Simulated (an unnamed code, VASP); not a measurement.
## K: VASP beside the unnamed code

File INCAR:

```
SYSTEM = K
ALGO = Normal
EDIFF = 1E-6
ENCUT = 520
GGA = PE
ISIF = 2
ISMEAR = -1
LASPH = .TRUE.
LCHARG = .FALSE.
LREAL = .FALSE.
LWAVE = .FALSE.
NBANDS = 16
NELM = 60
PREC = Accurate
SIGMA = 0.1
```

Contents of KPOINTS:

```
k-points
0
G
  8 8 8
  0 0 0
```

Contents of POSCAR:

```
K
1.0
    0.0000000000      4.0531611729      4.0531611729
    4.0531611729      0.0000000000      4.0531611729
    4.0531611729      4.0531611729      0.0000000000
K
2
Direct
   -0.1250000000     -0.1250000000     -0.1250000000
    0.1250000000      0.1250000000      0.1250000000
```

Input for the unnamed code:

```yaml
crystal:
  lattice:
    - [0.0, 4.0531611729, 4.0531611729]
    - [4.0531611729, 0.0, 4.0531611729]
    - [4.0531611729, 4.0531611729, 0.0]
  atoms:
    - { symbol: K, position: [-0.125, -0.125, -0.125] }
    - { symbol: K, position: [0.125, 0.125, 0.125] }
kpoints:
  mp_grid: { grid: [8, 8, 8] }
scf:
  occupations: { method: fermi_dirac, width: 0.1 }
hamiltonian:
  xc: pbe
  pseudopotentials: { kind: all_electron, lapw: { basis_error: 0.001 } }
output:
  forces: true
  stress: true
  eigenvalues: true
  populations: true
```

Change from the starting cell: volume scaled by 0.6, LAPW.

Alike in both runs: task single point; functional PBE; k mesh 8 × 8 × 8; occupations fermi-dirac, width 0.1 eV; no spin polarisation.

|  | VASP | unnamed code |
| --- | --- | --- |
| version | VASP 6.6.1 | unnamed code |
| potentials or method | VASP PAW PBE potentials, release 64 (K_sv), cutoff 520 eV | all-electron LAPW, scalar-relativistic |

```csv
,VASP,unnamed code,unnamed code less VASP
pressure (GPa),1.4,1.4,+0.01
```

The unnamed code ran all-electron here, and VASP with PAW potentials.

Cost of the runs:

- unnamed code: 5.5 s of wall time on 1 thread of an Arm Neoverse V1, started by `dft run input.yaml --threads 1 --pin off --max-ram 2048MiB --backend cpu --events-out ev --progress --plain --runs-dir out`.

Each run was timed once on a shared host, so it is rough. A time includes anything else that the run computed. The unnamed code was a development build.
